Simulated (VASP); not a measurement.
# PaSb in VASP: single point with PBE+U

Aim: the single point of PaSb with PBE+U.

Program: VASP 6.6.1. These are calculated values, not measurements. Logs are shortened: lines on timing, memory, paths and dates and some standing lists are left out, and cuts for length are marked.

### 1 The cell of the first run

The typed cell holds 4 atoms: a = 4.415 Å, b = 4.414 Å, c = 7.637 Å, α = 90.00°, β = 90.00°, γ = 120.00°.

### 2 Single point, PBE+U

File INCAR:

```
SYSTEM = PaSb
ALGO     = Normal         ! electronic algorithm
EDIFF    = 1E-6           ! SCF threshold, eV
ENCUT    = 500            ! plane-wave cutoff, eV
GGA      = PE             ! functional
GGA_COMPAT= .False.      
ISIF     = 2              ! what is computed and relaxed
ISMEAR   = 0              ! smearing method
LASPH    = .True.         ! aspherical terms in the spheres
LCHARG   = .False.        ! write CHGCAR
LDAU     = .True.         ! DFT+U
LDAUJ    = 0 0          
LDAUL    = 3 -1           ! shell
LDAUPRINT= 1            
LDAUTYPE = 2            
LDAUU    = 3 0            ! U, eV
LMAXMIX  = 6              ! l up to which the mixer works
LREAL    = .False.        ! projectors in reciprocal space
LWAVE    = .False.        ! write WAVECAR
NBANDS   = 26             ! bands
NELM     = 200            ! most SCF steps
PREC     = Accurate       ! precision mode
SIGMA    = 0.05           ! smearing width, eV
```

File KPOINTS:

```
k-points
0
Gamma
  8 8 4
  0 0 0
```

File POSCAR:

```
PaSb
1.0
    4.4145033399      0.0000028033      0.0001150573
   -2.2072492424      3.8230678325      0.0000000000
   -0.0002625915     -0.0001516073      7.6366818711
Pa Sb
2 2
Direct
    0.0000000000      0.0000000000      0.0000000000
    0.0000000000      0.0000000000      0.5000000000
    0.3333268000      0.6666634000      0.2500359173
    0.6666732000      0.3333366000      0.7499640827
```

Potentials or basis: VASP PAW PBE potentials, release 64 (Pa, Sb).

Run with:

```
$ cat potpaw_PBE.64/Pa/POTCAR potpaw_PBE.64/Sb/POTCAR > POTCAR
$ mpirun -np 1 vasp_std > vasp.out
```

OUTCAR:

```text
SYSTEM = PaSb
   EDIFF = 1E-6
   ENCUT = 500
   GGA = PE
   ISIF = 2
   ISMEAR = 0
   LASPH = .True.
   LREAL = .False.
   NELM = 200
   PREC = Accurate

 ion  position               nearest neighbor table
   1  0.000  0.000  0.000-   4 3.18   3 3.18   4 3.18   3 3.18   4 3.18   3 3.18
   2  0.000  0.000  0.500-   3 3.18   4 3.18   3 3.18   4 3.18   3 3.18   4 3.18
   3  0.333  0.667  0.250-   2 3.18   2 3.18   2 3.18   1 3.18   1 3.18   1 3.18
   4  0.667  0.333  0.750-   2 3.18   2 3.18   2 3.18   1 3.18   1 3.18   1 3.18

  LATTYP: Found a hexagonal cell.
 ALAT       =     4.4145033414
 C/A-ratio  =     1.7299073727

  Lattice vectors:

 A1 = (   4.4145033399,   0.0000028033,   0.0001150573)
 A2 = (  -2.2072492424,   3.8230678325,   0.0000000000)
 A3 = (  -0.0002625915,  -0.0001516073,   7.6366818711)

Analysis of symmetry for initial positions (statically):
=====================================================================
 Subroutine PRICEL returns:
 Original cell was already a primitive cell.

 Routine SETGRP: Setting up the symmetry group for a
 hexagonal supercell.

 Subroutine GETGRP returns: Found 12 space group operations
 (whereof 12 operations were pure point group operations)
 out of a pool of 24 trial point group operations.

The static configuration has the point symmetry D_3d.

Analysis of symmetry for dynamics (positions and initial velocities):
=====================================================================
 Subroutine PRICEL returns:
 Original cell was already a primitive cell.

 Routine SETGRP: Setting up the symmetry group for a
 hexagonal supercell.

 Subroutine GETGRP returns: Found 12 space group operations
 (whereof 12 operations were pure point group operations)
 out of a pool of 24 trial point group operations.

The dynamic configuration has the point symmetry D_3d.

 Subroutine INISYM returns: Found 12 space group operations
 (whereof 12 operations are pure point group operations),
 and found     1 'primitive' translations

----------------------------------------------------------------------------------------

                                     Primitive cell

  volume of cell :     128.8839

  direct lattice vectors                    reciprocal lattice vectors
     4.414503340  0.000002803  0.000115057     0.226525966  0.130784827  0.000010386
    -2.207249242  3.823067833  0.000000000    -0.000000166  0.261569942  0.000005193
    -0.000262592 -0.000151607  7.636681871    -0.000003413 -0.000001970  0.130946924
[... 157 lines left out ...]
  o =  0.0207  v =  0.0000  0.0000  0.0000  0.0000  0.0000  0.0000  0.0000 -0.4184 -0.0000 -0.0000  0.9082 -0.0001 -0.0000  0.0000      0.0000  0.0000  0.0000  0.0000  0.0000  0.0000  0.0000  0.0000  0.0000  0.0000  0.0000  0.0000  0.0000  0.0000
  o =  0.0235  v =  0.0000 -0.0001  0.0000 -0.0000 -0.0000  0.0001  1.0000  0.0000  0.0000  0.0000  0.0000  0.0000  0.0000  0.0000      0.0000  0.0000  0.0000  0.0000  0.0000  0.0000  0.0000  0.0000  0.0000  0.0000  0.0000  0.0000  0.0000  0.0000
  o =  0.0235  v =  0.0000  0.0000  0.0000  0.0000  0.0000  0.0000  0.0000  0.0000 -0.0001  0.0000 -0.0000 -0.0000  0.0001  1.0000      0.0000  0.0000  0.0000  0.0000  0.0000  0.0000  0.0000  0.0000  0.0000  0.0000  0.0000  0.0000  0.0000  0.0000
  o =  0.0257  v =  0.0000 -0.7670 -0.2322 -0.0000 -0.4021 -0.4428  0.0000  0.0000  0.0000  0.0000  0.0000  0.0000  0.0000  0.0000      0.0000  0.0000  0.0000  0.0000  0.0000  0.0000  0.0000  0.0000  0.0000  0.0000  0.0000  0.0000  0.0000  0.0000
  o =  0.0257  v =  0.0000  0.0000  0.0000  0.0000  0.0000  0.0000  0.0000  0.0000 -0.7670 -0.2322 -0.0000 -0.4021 -0.4428  0.0000      0.0000  0.0000  0.0000  0.0000  0.0000  0.0000  0.0000  0.0000  0.0000  0.0000  0.0000  0.0000  0.0000  0.0000
  o =  0.0257  v = -0.0000  0.4429 -0.4020  0.0000  0.2321 -0.7671  0.0001  0.0000  0.0000  0.0000  0.0000  0.0000  0.0000  0.0000      0.0000  0.0000  0.0000  0.0000  0.0000  0.0000  0.0000  0.0000  0.0000  0.0000  0.0000  0.0000  0.0000  0.0000
  o =  0.0257  v =  0.0000  0.0000  0.0000  0.0000  0.0000  0.0000  0.0000 -0.0000  0.4429 -0.4020  0.0000  0.2321 -0.7671  0.0001      0.0000  0.0000  0.0000  0.0000  0.0000  0.0000  0.0000  0.0000  0.0000  0.0000  0.0000  0.0000  0.0000  0.0000
  o =  0.0954  v = -0.9082 -0.0000  0.0000 -0.4184  0.0000 -0.0000  0.0000  0.0000  0.0000  0.0000  0.0000  0.0000  0.0000  0.0000      0.0000  0.0000  0.0000  0.0000  0.0000  0.0000  0.0000  0.0000  0.0000  0.0000  0.0000  0.0000  0.0000  0.0000
  o =  0.0954  v =  0.0000  0.0000  0.0000  0.0000  0.0000  0.0000  0.0000 -0.9082 -0.0000  0.0000 -0.4184  0.0000 -0.0000  0.0000      0.0000  0.0000  0.0000  0.0000  0.0000  0.0000  0.0000  0.0000  0.0000  0.0000  0.0000  0.0000  0.0000  0.0000
  o =  0.1563  v =  0.0000  0.0000  0.0000  0.0000  0.0000  0.0000  0.0000  0.0000  0.2321  0.7671  0.0000 -0.4429 -0.4020  0.0000      0.0000  0.0000  0.0000  0.0000  0.0000  0.0000  0.0000  0.0000  0.0000  0.0000  0.0000  0.0000  0.0000  0.0000
  o =  0.1563  v =  0.0000  0.2321  0.7671  0.0000 -0.4429 -0.4020  0.0000  0.0000  0.0000  0.0000  0.0000  0.0000  0.0000  0.0000      0.0000  0.0000  0.0000  0.0000  0.0000  0.0000  0.0000  0.0000  0.0000  0.0000  0.0000  0.0000  0.0000  0.0000
  o =  0.1563  v = -0.0000  0.4021 -0.4428 -0.0001 -0.7670  0.2322  0.0000  0.0000  0.0000  0.0000  0.0000  0.0000  0.0000  0.0000      0.0000  0.0000  0.0000  0.0000  0.0000  0.0000  0.0000  0.0000  0.0000  0.0000  0.0000  0.0000  0.0000  0.0000
  o =  0.1563  v =  0.0000  0.0000  0.0000  0.0000  0.0000  0.0000  0.0000 -0.0000  0.4021 -0.4428 -0.0001 -0.7670  0.2322  0.0000      0.0000  0.0000  0.0000  0.0000  0.0000  0.0000  0.0000  0.0000  0.0000  0.0000  0.0000  0.0000  0.0000  0.0000

atom =   2  type =  1  l = 3

 onsite density matrix

spin component  1

  0.0822  0.0000 -0.0000 -0.0284 -0.0000  0.0000 -0.0000
  0.0000  0.0539 -0.0000  0.0000  0.0537 -0.0000  0.0000
 -0.0000 -0.0000  0.1281  0.0000  0.0000  0.0537 -0.0000
 -0.0284  0.0000  0.0000  0.0338  0.0000  0.0000  0.0000
 -0.0000  0.0537  0.0000  0.0000  0.1281 -0.0000  0.0000
  0.0000 -0.0000  0.0537  0.0000 -0.0000  0.0539 -0.0000
 -0.0000  0.0000 -0.0000  0.0000  0.0000 -0.0000  0.0236

spin component  2

  0.0822  0.0000 -0.0000 -0.0284 -0.0000  0.0000 -0.0000
  0.0000  0.0539 -0.0000  0.0000  0.0537 -0.0000  0.0000
 -0.0000 -0.0000  0.1281  0.0000  0.0000  0.0537 -0.0000
 -0.0284  0.0000  0.0000  0.0338  0.0000  0.0000  0.0000
 -0.0000  0.0537  0.0000  0.0000  0.1281 -0.0000  0.0000
  0.0000 -0.0000  0.0537  0.0000 -0.0000  0.0539 -0.0000
 -0.0000  0.0000 -0.0000  0.0000  0.0000 -0.0000  0.0236

 occupancies and eigenvectors

  o =  0.0207  v =  0.4186  0.0000 -0.0000  0.9082 -0.0001  0.0000 -0.0000  0.0000  0.0000  0.0000  0.0000  0.0000  0.0000  0.0000      0.0000  0.0000  0.0000  0.0000  0.0000  0.0000  0.0000  0.0000  0.0000  0.0000  0.0000  0.0000  0.0000  0.0000
  o =  0.0207  v =  0.0000  0.0000  0.0000  0.0000  0.0000  0.0000  0.0000  0.4186  0.0000 -0.0000  0.9082 -0.0001  0.0000 -0.0000      0.0000  0.0000  0.0000  0.0000  0.0000  0.0000  0.0000  0.0000  0.0000  0.0000  0.0000  0.0000  0.0000  0.0000
  o =  0.0236  v = -0.0000  0.0001  0.0000  0.0000 -0.0000 -0.0001 -1.0000  0.0000  0.0000  0.0000  0.0000  0.0000  0.0000  0.0000      0.0000  0.0000  0.0000  0.0000  0.0000  0.0000  0.0000  0.0000  0.0000  0.0000  0.0000  0.0000  0.0000  0.0000
  o =  0.0236  v =  0.0000  0.0000  0.0000  0.0000  0.0000  0.0000  0.0000 -0.0000  0.0001  0.0000  0.0000 -0.0000 -0.0001 -1.0000      0.0000  0.0000  0.0000  0.0000  0.0000  0.0000  0.0000  0.0000  0.0000  0.0000  0.0000  0.0000  0.0000  0.0000
  o =  0.0257  v =  0.0000  0.4427  0.4025  0.0000 -0.2324 -0.7668  0.0002  0.0000  0.0000  0.0000  0.0000  0.0000  0.0000  0.0000      0.0000  0.0000  0.0000  0.0000  0.0000  0.0000  0.0000  0.0000  0.0000  0.0000  0.0000  0.0000  0.0000  0.0000
  o =  0.0257  v =  0.0000  0.0000  0.0000  0.0000  0.0000  0.0000  0.0000  0.0000  0.4427  0.4025  0.0000 -0.2324 -0.7668  0.0002      0.0000  0.0000  0.0000  0.0000  0.0000  0.0000  0.0000  0.0000  0.0000  0.0000  0.0000  0.0000  0.0000  0.0000
  o =  0.0257  v =  0.0000  0.0000  0.0000  0.0000  0.0000  0.0000  0.0000  0.0000 -0.7669  0.2323  0.0001  0.4024 -0.4427 -0.0000      0.0000  0.0000  0.0000  0.0000  0.0000  0.0000  0.0000  0.0000  0.0000  0.0000  0.0000  0.0000  0.0000  0.0000
  o =  0.0257  v =  0.0000 -0.7669  0.2323  0.0001  0.4024 -0.4427 -0.0000  0.0000  0.0000  0.0000  0.0000  0.0000  0.0000  0.0000      0.0000  0.0000  0.0000  0.0000  0.0000  0.0000  0.0000  0.0000  0.0000  0.0000  0.0000  0.0000  0.0000  0.0000
  o =  0.0953  v = -0.9082 -0.0000 -0.0000  0.4186 -0.0000 -0.0000  0.0000  0.0000  0.0000  0.0000  0.0000  0.0000  0.0000  0.0000      0.0000  0.0000  0.0000  0.0000  0.0000  0.0000  0.0000  0.0000  0.0000  0.0000  0.0000  0.0000  0.0000  0.0000
  o =  0.0953  v =  0.0000  0.0000  0.0000  0.0000  0.0000  0.0000  0.0000 -0.9082 -0.0000 -0.0000  0.4186 -0.0000 -0.0000  0.0000      0.0000  0.0000  0.0000  0.0000  0.0000  0.0000  0.0000  0.0000  0.0000  0.0000  0.0000  0.0000  0.0000  0.0000
  o =  0.1563  v = -0.0000  0.4024  0.4427  0.0001  0.7669  0.2323 -0.0000  0.0000  0.0000  0.0000  0.0000  0.0000  0.0000  0.0000      0.0000  0.0000  0.0000  0.0000  0.0000  0.0000  0.0000  0.0000  0.0000  0.0000  0.0000  0.0000  0.0000  0.0000
  o =  0.1563  v =  0.0000  0.0000  0.0000  0.0000  0.0000  0.0000  0.0000 -0.0000  0.4024  0.4427  0.0001  0.7669  0.2323 -0.0000      0.0000  0.0000  0.0000  0.0000  0.0000  0.0000  0.0000  0.0000  0.0000  0.0000  0.0000  0.0000  0.0000  0.0000
  o =  0.1563  v =  0.0000  0.0000  0.0000  0.0000  0.0000  0.0000  0.0000  0.0000 -0.2324  0.7668 -0.0000 -0.4427  0.4025 -0.0000      0.0000  0.0000  0.0000  0.0000  0.0000  0.0000  0.0000  0.0000  0.0000  0.0000  0.0000  0.0000  0.0000  0.0000
  o =  0.1563  v =  0.0000 -0.2324  0.7668 -0.0000 -0.4427  0.4025 -0.0000  0.0000  0.0000  0.0000  0.0000  0.0000  0.0000  0.0000      0.0000  0.0000  0.0000  0.0000  0.0000  0.0000  0.0000  0.0000  0.0000  0.0000  0.0000  0.0000  0.0000  0.0000

 number of electron      36.0000007 magnetization

 Free energy of the ion-electron system (eV)
  ---------------------------------------------------
  ext. energy  EPLUGINS =         0.00000000
  ---------------------------------------------------
  free energy    TOTEN  =       -25.13559910 eV

  energy without entropy =      -25.13062353  energy(sigma->0) =      -25.13311132

 E-fermi :   8.3758     XC(G=0): -10.0879

 val. band max:        8.3703415646   @ k =   0.0000   0.0000   0.0000
 cond. band min:       8.3831949378   @ k =   0.5000  -0.0000   0.2500
 fundamental gap:      0.0128533732
 Fermi energy:         8.3758183609

 k-point     1 :       0.0000    0.0000    0.0000
  band No.  band energies     occupation
      1     -35.2753      2.00000
      2     -35.2526      2.00000
      3     -11.7127      2.00000
      4     -11.4758      2.00000
      5     -11.4757      2.00000
      6     -11.4072      2.00000
[... 685 lines left out ...]
     25       9.0302      0.00000
     26       9.0439      0.00000

 [... further k-points ...]
[... 5 lines left out ...]
  --------------------------------------------------------------------------------------
  -------------------------------------------------------------------------------------
  Total       -4.0511952     -4.0511892     -4.5671711     -0.0000051      0.0000297      0.0000515
  in kB      -50.3610800    -50.3610061    -56.7752632     -0.0000640      0.0003693      0.0006397
  external PRESSURE =     -52.4991164 kB  Pullay stress =       0.0000000 kB

 VOLUME and BASIS-vectors are now :
 -----------------------------------------------------------------------------
  energy-cutoff  :      500.00
  volume of cell :      128.88
      direct lattice vectors                 reciprocal lattice vectors
     4.414503340  0.000002803  0.000115057     0.226525966  0.130784827  0.000010386
    -2.207249242  3.823067833  0.000000000    -0.000000166  0.261569942  0.000005193
    -0.000262592 -0.000151607  7.636681871    -0.000003413 -0.000001970  0.130946924

 POSITION                                       TOTAL-FORCE (eV/Angst)
 -----------------------------------------------------------------------------------
      0.00000      0.00000      0.00000         0.000000     -0.000000     -0.000000
     -0.00013     -0.00008      3.81834         0.000000     -0.000000     -0.000000
     -0.00009      2.54866      1.90948         0.000000      0.000000     -0.002842
      2.20708      1.27426      5.72731        -0.000000     -0.000000      0.002842
 -----------------------------------------------------------------------------------
    total drift:                               -0.000000      0.000000     -0.000000

  FREE ENERGIE OF THE ION-ELECTRON SYSTEM (eV)
  ---------------------------------------------------
  free  energy   TOTEN  =       -25.1355991023 eV

  energy  without entropy=      -25.1306235336  energy(sigma->0) =      -25.13311132
```

Wall time 3.3 min (1 thread of Intel Xeon 8259CL, shared host); peak memory 0.3 GiB.

What came out:

```
Free energy            : -25.1356 eV
Pressure               : -5.2 GPa
Band gap on the k mesh : zero (bands 18 and 19 overlap by 0.09 eV)
```

Forces in eV/Å, atoms in the order of the input:
```
Pa   0.000  0.000  0.000
Pa   0.000  0.000  0.000
Sb   0.000  0.000 -0.003
Sb   0.000  0.000  0.003
```

Levels at points of the mesh, in eV from the Fermi level:
| k point | band 15 | band 16 | band 17 | band 18 | band 19 | band 20 | band 21 | band 22 |
| --- | --- | --- | --- | --- | --- | --- | --- | --- |
| (0.00, 0.00, 0.00) | -1.33 | -1.21 | -1.21 | -0.01 | 0.16 | 0.16 | 0.22 | 0.22 |
| (0.50, 0.00, 0.00) | -1.83 | -1.55 | -1.44 | 0.06 | 0.32 | 0.39 | 0.42 | 0.46 |
| (0.00, 0.00, 0.50) | -2.13 | -2.13 | -0.32 | -0.32 | 0.24 | 0.24 | 0.24 | 0.24 |
| (0.50, 0.00, 0.50) | -2.23 | -2.22 | -0.44 | -0.44 | 0.21 | 0.21 | 0.39 | 0.39 |

Eigenvalues of the final occupation matrices:
```tsv
site	spin	trace	eigenvalues
site 1 f	1	0.50	0.02 0.02 0.03 0.03 0.10 0.16 0.16
site 1 f	2	0.50	0.02 0.02 0.03 0.03 0.10 0.16 0.16
site 2 f	1	0.50	0.02 0.02 0.03 0.03 0.10 0.16 0.16
site 2 f	2	0.50	0.02 0.02 0.03 0.03 0.10 0.16 0.16
```

Caveat: the cell stands under tension; spin-orbit coupling is left out, which moves the levels of the heavy elements; U without spin polarisation on a metal has little footing; the U is typed as a test and isn't derived for this compound.
